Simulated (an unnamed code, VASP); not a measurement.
**Two plane-wave programs on Al**

File INCAR:

```
SYSTEM = Al
ALGO     = Normal         ! electronic algorithm
EDIFF    = 1E-6           ! SCF threshold, eV
ENCUT    = 520            ! plane-wave cutoff, eV
ISIF     = 2              ! what is computed and relaxed
ISMEAR   = -1             ! smearing method
LASPH    = .True.         ! aspherical terms in the spheres
LCHARG   = .False.        ! write CHGCAR
LREAL    = .False.        ! projectors in reciprocal space
LWAVE    = .False.        ! write WAVECAR
NBANDS   = 8              ! bands
NELM     = 80             ! most SCF steps
PREC     = Accurate       ! precision mode
SIGMA    = 0.1            ! smearing width, eV
```

The input KPOINTS:

```
k-points
0
Gamma
  4 4 4
  0 0 0
```

Contents of POSCAR:

```
Al
1.0
    0.0000000000      1.9916090303      1.9916090303
    1.9916090303      0.0000000000      1.9916090303
    1.9916090303      1.9916090303      0.0000000000
Al
1
Direct
    0.0000000000      0.0000000000      0.0000000000
```

Input for the unnamed code:

```yaml
crystal:
  lattice:
    - [0.0, 1.9916090303, 1.9916090303]
    - [1.9916090303, 0.0, 1.9916090303]
    - [1.9916090303, 1.9916090303, 0.0]
  atoms:
    - { symbol: Al, position: [0.0, 0.0, 0.0] }
hamiltonian:
  xc: lda
  pseudopotentials:
    kind: paw
    paw:
      Al: "pseudopotentials/Al.paw"
basis:
  ecutwfc: 420
  fft_grid_basis: typed
kpoints:
  mp_grid: { grid: [4, 4, 4], shift: [0, 0, 0] }
magnetization:
  spin_polarized: false
scf:
  occupations: { method: fermi_dirac, width: 0.1 }
  lower_state_search: "off"
output:
  stress: true
```

Alike in both runs: task single point; functional LDA; k mesh 4 × 4 × 4; occupations fermi-dirac, width 0.1 eV; no spin polarisation.

|  | VASP | unnamed code |
| --- | --- | --- |
| version | VASP 6.6.1 | unnamed code |
| potentials or method | VASP PAW LDA potentials, release 64 (Al), cutoff 520 eV | plane waves (420 eV) with PAW, scalar-relativistic |
| valence electrons in the cell | 3 | 3 |

The unnamed code gave:

| Quantity | Value |
| --- | --- |
| pressure (GPa) | 1.2 |

Question: Estimate VASP's values.

Answer: Pressure (GPa): 1.3.

LDA's correlation is that of Perdew and Zunger in VASP and of Perdew and Wang (1992) in the unnamed code.

The k mesh is coarse, so the values compare programs but aren't converged.

Run times:

|  | unnamed code | VASP |
| --- | --- | --- |
| wall time | 0.22 s | not given |
| run on | 2 threads | 1 core |
| processor | Arm Neoverse V1 | Intel Xeon 6975P-C |
| launch command | `dft run input.yaml --threads 2 --pin off --max-ram 5120MiB --backend cpu --events-out ev --progress --plain --runs-dir out` | `mpirun -np 1 vasp_std > vasp.out` |

Each run was timed once on a host shared with other jobs, which can slow it. A run may also have computed things that aren't shown. The unnamed code was a development build. These times show the scale of the cost.
